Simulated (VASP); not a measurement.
# Cu in VASP: single point with PBE

Aim: the single point of Cu with PBE.

Everything below comes from runs of VASP 6.6.1. Logs are shortened: lines on timing, memory, paths and dates and some standing lists are left out, and cuts for length are marked.

### Step 1. The cell of the first run

The cell holds a sublattice, 1 atom: a = 3.981 Å, b = 3.981 Å, c = 4.959 Å, α = 113.67°, β = 113.67°, γ = 90.00°.

### Step 2. Single point, PBE, collinear spin

File INCAR:

```
SYSTEM = Cu
ALGO = Normal
EDIFF = 1E-6
ENCUT = 520
GGA = PE
GGA_COMPAT = .FALSE.
ISIF = 2
ISMEAR = 0
ISPIN = 2
LASPH = .TRUE.
LCHARG = .TRUE.
LELF = .TRUE.
LMAXMIX = 4
LORBIT = 11
LREAL = .FALSE.
LVHAR = .TRUE.
LWAVE = .FALSE.
MAGMOM = 1
NBANDS = 16
NELM = 200
PREC = Accurate
SIGMA = 0.1
```

File KPOINTS:

```
k-points
0
G
  10 10 10
  0 0 0
```

File POSCAR:

```
Cu
1.0
    3.9812555400      0.0000000000      0.0000000000
    0.0000000000      3.9812555400      0.0000000000
   -1.9906277700     -1.9906277700      4.0820992900
Cu
1
Direct
    0.0000000000      0.0000000000      0.0000000000
```

Potentials or basis: VASP PAW PBE potentials, release 64 (Cu).

Command:

```
$ cat potpaw_PBE.64/Cu/POTCAR > POTCAR
$ mpirun -np 1 vasp_std > vasp.out
```

OUTCAR:

```text
SYSTEM = Cu
   EDIFF = 1E-6
   ENCUT = 520
   GGA = PE
   ISIF = 2
   ISMEAR = 0
   ISPIN = 2
   LASPH = .TRUE.
   LORBIT = 11
   LREAL = .FALSE.
   NELM = 200
   PREC = Accurate

 ion  position               nearest neighbor table
   1  0.000  0.000  0.000-

  LATTYP: Found a body centered tetragonal cell.
 ALAT       =     3.9812555400
 C/A-ratio  =     2.0506592702

  Lattice vectors:

 A1 = (   1.9906277700,  -1.9906277700,  -4.0820992900)
 A2 = (  -1.9906277700,   1.9906277700,  -4.0820992900)
 A3 = (   1.9906277700,   1.9906277700,   4.0820992900)

Analysis of symmetry for initial positions (statically):
=====================================================================
 Subroutine PRICEL returns:
 Original cell was already a primitive cell.

 Routine SETGRP: Setting up the symmetry group for a
 body centered tetragonal supercell.

 Subroutine GETGRP returns: Found 16 space group operations
 (whereof 16 operations were pure point group operations)
 out of a pool of 16 trial point group operations.

The static configuration has the point symmetry D_4h.

Analysis of symmetry for dynamics (positions and initial velocities):
=====================================================================
 Subroutine PRICEL returns:
 Original cell was already a primitive cell.

 Routine SETGRP: Setting up the symmetry group for a
 body centered tetragonal supercell.

 Subroutine GETGRP returns: Found 16 space group operations
 (whereof 16 operations were pure point group operations)
 out of a pool of 16 trial point group operations.

The dynamic configuration has the point symmetry D_4h.

Analysis of structural, dynamic, and magnetic symmetry:
=====================================================================
 Subroutine PRICEL returns:
 Original cell was already a primitive cell.

 Routine SETGRP: Setting up the symmetry group for a
 body centered tetragonal supercell.

 Subroutine GETGRP returns: Found 16 space group operations
 (whereof 16 operations were pure point group operations)
 out of a pool of 16 trial point group operations.

The overall configuration has the point symmetry D_4h.

 Subroutine INISYM returns: Found 16 space group operations
 (whereof 16 operations are pure point group operations),
[... 104 lines left out ...]
   PSTRESS=    0.0 pullay stress
   NELECT =      11.0000    total number of electrons
   NUPDOWN=      -1.0000    fix difference up-down
   EMIN   =  10.00;   EMAX   =-10.00  energy-range for DOS
   EFERMI =   0.00;   METHOD = LEGACY
   ISMEAR =     0;   SIGMA  =   0.10  broadening in eV -4-tet -1-fermi 0-gaus
   EFERMI_NEDOS =   21; number of points for ismear=-14 and -15
   IALGO  =     38    algorithm
   IMIX   =      4    mixing-type and parameters
     AMIX     =   0.40;   BMIX     =  1.00
     AMIX_MAG =   1.60;   BMIX_MAG =  1.00
  volume/ion in A,a.u.               =      64.70       436.64
  Fermi-wavevector in a.u.,A,eV,Ry     =   0.906911  1.713813 11.190614  0.822487
  Thomas-Fermi vector in A             =   2.030655
   LORBIT       =     11    0 simple, 1 ext, 2 COOP (PROOUT), +10 PAW based schemes
   GGA     = PE    functional components
   LHFCALC =     F    Hartree Fock is set to
   AEXX    =    0.0000 exact exchange contribution
   IVDW    =     0    specifies the selected vdW correction
   LEPSILON=     F    determine dielectric tensor
   LRPA    =     F    only Hartree local field effects (RPA)
 spin polarized calculation
 Gauss-broadening in eV      SIGMA  =   0.10
  energy-cutoff  :      520.00
  volume of cell :       64.70
 maximum number of plane-waves:      1779
 NGX is ok and might be reduce to    30
   NGX = 15   NGY = 15   NGZ = 19

 number of electron      10.9999995 magnetization      -0.0082341

 number of electron      10.9999995 magnetization       0.0006170

 Free energy of the ion-electron system (eV)
  ---------------------------------------------------
  ext. energy  EPLUGINS =         0.00000000
  ---------------------------------------------------
  free energy    TOTEN  =        -0.75901644 eV

  energy without entropy =       -0.75371194  energy(sigma->0) =       -0.75636419

 E-fermi :  -2.3371     XC(G=0):  -5.4121

 val. band max:       -2.3635678791   @ k =   0.3000   0.1000   0.2000
 cond. band min:      -2.3355131939   @ k =   0.2000   0.2000   0.3000
 fundamental gap:      0.0280546853
 Fermi energy:        -2.3371177510

 spin component 1

 k-point     1 :       0.0000    0.0000    0.0000
  band No.  band energies     occupation
      1      -4.2139      1.00000
      2      -3.2503      1.00000
      3      -3.1395      1.00000
      4      -3.0764      1.00000
      5      -3.0764      1.00000
      6      -3.0580      1.00000
[... 435 lines left out ...]
      5      -3.0567      1.00000
      6      -1.5553      0.00000
[... 8 lines left out ...]
     15      14.2361      0.00000
     16      15.0776      0.00000

 [... further k-points ...]

 spin component 2

 k-point     1 :       0.0000    0.0000    0.0000
  band No.  band energies     occupation
      1      -4.2135      1.00000
      2      -3.2501      1.00000
      3      -3.1392      1.00000
      4      -3.0761      1.00000
      5      -3.0761      1.00000
      6      -3.0578      1.00000
[... 435 lines left out ...]
      5      -3.0564      1.00000
      6      -1.5547      0.00000
[... 8 lines left out ...]
     15      14.2363      0.00000
     16      15.0779      0.00000

 [... further k-points ...]

------------------------ aborting loop because EDIFF is reached ----------------------------------------

  FORCE on cell =-STRESS in cart. coord.  units (eV):
  Direction    XX          YY          ZZ          XY          YZ          ZX
  --------------------------------------------------------------------------------------
  -------------------------------------------------------------------------------------
  Total       -1.4746269     -1.4746269     -0.5167992      0.0000000      0.0000000     -0.0000000
  in kB      -36.5148116    -36.5148116    -12.7970170      0.0000000      0.0000000     -0.0000000
  external PRESSURE =     -28.6088801 kB  Pullay stress =       0.0000000 kB

 VOLUME and BASIS-vectors are now :
 -----------------------------------------------------------------------------
  energy-cutoff  :      520.00
  volume of cell :       64.70
      direct lattice vectors                 reciprocal lattice vectors
     3.981255540  0.000000000  0.000000000     0.251177045  0.000000000  0.122485997
     0.000000000  3.981255540  0.000000000     0.000000000  0.251177045  0.122485997
    -1.990627770 -1.990627770  4.082099290     0.000000000  0.000000000  0.244971993

 POSITION                                       TOTAL-FORCE (eV/Angst)
 -----------------------------------------------------------------------------------
      0.00000      0.00000      0.00000         0.000000      0.000000      0.000000
 -----------------------------------------------------------------------------------
    total drift:                               -0.000000      0.000000     -0.000000

  FREE ENERGIE OF THE ION-ELECTRON SYSTEM (eV)
  ---------------------------------------------------
  free  energy   TOTEN  =        -0.7590164437 eV

  energy  without entropy=       -0.7537119410  energy(sigma->0) =       -0.75636419

 total charge

# of ion       s       p       d       tot
------------------------------------------
    1        0.310   0.009   9.392   9.711

 magnetization (x)

# of ion       s       p       d       tot
------------------------------------------
    1        0.000   0.000  -0.000   0.000
```

stdout:

```text
POSCAR found type information on POSCAR Cu
 POSCAR found :  1 types and       1 ions
 scaLAPACK will be used
 LDA part: xc-table for (Slater+PW92), standard interpolation
 POSCAR, INCAR and KPOINTS ok, starting setup
 FFT: planning ... GRIDC
 FFT: planning ... GRID_SOFT
 FFT: planning ... GRID
 WAVECAR not read
 entering main loop
```

Run time: 2.3 min. Hardware: 1 thread of AMD EPYC 7R13 (Zen 3), shared host; peak memory 0.28 GiB.

What came out:

* Free energy: -0.7590 eV
* Pressure: -2.9 GPa
* Net moment: 0.00 μB per cell
* Valence electrons inside the program's atomic spheres: Cu 9.71

Stress tensor (GPa, compression positive):
```
-3.65  0.00  0.00
 0.00 -3.65  0.00
 0.00  0.00 -1.28
```

Levels at points of the mesh, in eV from the Fermi level:
Spin up:
```csv
k point,band 3,band 4,band 5,band 6,band 7,band 8,band 9,band 10
"(0.00, 0.00, 0.00)",-0.80,-0.74,-0.74,-0.72,6.54,8.32,8.32,8.55
"(0.50, 0.00, 0.00)",-0.78,-0.72,-0.71,0.26,2.15,5.54,7.50,8.91
"(0.50, 0.50, 0.00)",-0.76,-0.72,-0.67,1.57,3.32,4.49,5.88,6.77
"(0.00, 0.00, 0.50)",-0.72,-0.71,-0.71,-0.38,1.95,7.32,7.32,9.05
```
Spin down:
```tsv
k point	band 3	band 4	band 5	band 6	band 7	band 8	band 9	band 10
(0.00, 0.00, 0.00)	-0.80	-0.74	-0.74	-0.72	6.54	8.32	8.32	8.55
(0.50, 0.00, 0.00)	-0.78	-0.72	-0.71	0.26	2.15	5.54	7.50	8.91
(0.50, 0.50, 0.00)	-0.76	-0.72	-0.67	1.57	3.32	4.49	5.88	6.77
(0.00, 0.00, 0.50)	-0.72	-0.71	-0.71	-0.38	1.95	7.32	7.32	9.05
```
